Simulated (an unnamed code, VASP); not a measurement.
**B in VASP and in the unnamed code**

The input INCAR:

```
SYSTEM = B
ALGO = Normal
EDIFF = 1E-6
EDIFFG = -0.04
ENCUT = 600
GGA = PE
IBRION = 2
ISIF = 3
ISMEAR = 0
LASPH = .True.
LCHARG = .False.
LREAL = .False.
LWAVE = .False.
NELM = 60
NSW = 90
PREC = Accurate
SIGMA = 0.1
```

The input KPOINTS:

```
k-points
0
Gamma
  4 4 6
  0 0 0
```

Contents of POSCAR:

```
B
1.0
    6.0361211100      0.0000000000      0.0000000000
    0.0000000000      6.0361211100      0.0000000000
    0.0000000000      0.0000000000      2.8480366000
B
8
Direct
    0.5000000000      0.9350230500      0.0000000000
    0.5000000000      0.0649769500      0.5000000000
    0.0649769500      0.5000000000      0.7500000000
    0.9350230500      0.5000000000      0.2500000000
    0.5000000000      0.6678200100      0.0000000000
    0.5000000000      0.3321799900      0.5000000000
    0.3321799900      0.5000000000      0.7500000000
    0.6678200100      0.5000000000      0.2500000000
```

Input for the unnamed code:

```yaml
crystal:
  lattice:
    - [6.03612111, 0.0, 0.0]
    - [0.0, 6.03612111, 0.0]
    - [0.0, 0.0, 2.8480366]
  atoms:
    - { symbol: B, position: [0.5, 0.93502305, 0.0] }
    - { symbol: B, position: [0.5, 0.06497695, 0.5] }
    - { symbol: B, position: [0.06497695, 0.5, 0.75] }
    - { symbol: B, position: [0.93502305, 0.5, 0.25] }
    - { symbol: B, position: [0.5, 0.66782001, 0.0] }
    - { symbol: B, position: [0.5, 0.33217999, 0.5] }
    - { symbol: B, position: [0.33217999, 0.5, 0.75] }
    - { symbol: B, position: [0.66782001, 0.5, 0.25] }
basis:
  ecutwfc: 420
kpoints:
  mp_grid: { grid: [4, 4, 6] }
hamiltonian:
  xc: pbe
scf:
  occupations: { method: gaussian, width: 0.1 }
  lower_state_search: "off"
output:
  forces: true
  stress: true
  eigenvalues: true
relax:
  adjacent_minimum: "off"
  f_tol: 0.04
  max_steps: 70
  cell: { stress_tol: 0.4 }
```

Alike in both runs: task relaxation of cell and atoms; functional PBE; k mesh 4 × 4 × 6; occupations gaussian, width 0.1 eV; no spin polarisation.

|  | VASP | unnamed code |
| --- | --- | --- |
| version | VASP 6.6.1 | unnamed code |
| potentials or method | VASP PAW PBE potentials, release 64 (B), cutoff 600 eV | scalar-relativistic, plane waves, PAW |
| valence electrons in the cell | 24 | 24 |

The unnamed code gave:

| Property | Result |
| --- | --- |
| gap on the k mesh at the Fermi level, each at its own relaxed structure (eV) | none |
| relaxed volume (Å³/atom) | 9.18 |
| relaxed cell length with the largest relative difference (Å) | 2.906 |

**Question.** What did VASP give for the same quantities?

**Answer.** gap on the k mesh at the Fermi level, each at its own relaxed structure (eV): none; relaxed volume (Å³/atom): 9.19; relaxed cell length with the largest relative difference (Å): 2.902.

A gap of «none» marks a metal or a gap that the smearing closes.

The k mesh is coarse, so the values compare programs but aren't converged. Noted on VASP's run: the volume moved by over 15 %.

Cost of the runs:

|  | VASP | unnamed code |
| --- | --- | --- |
| wall time | not given | 70 s |
| run on | 1 core | 1 thread |
| processor | Intel Xeon Platinum 8559C (Emerald Rapids) | Arm Neoverse V1 |
| launch command | `mpirun -np 1 vasp_std > vasp.out` | `dft run input.yaml --threads 1 --pin off --max-ram 2560MiB --backend cpu --events-out ev --progress --plain --runs-dir out` |

Each run was timed once on a host shared with other jobs, which can slow it. The unnamed code's time covers its whole relaxation, of 12 steps. The unnamed code was a development build.
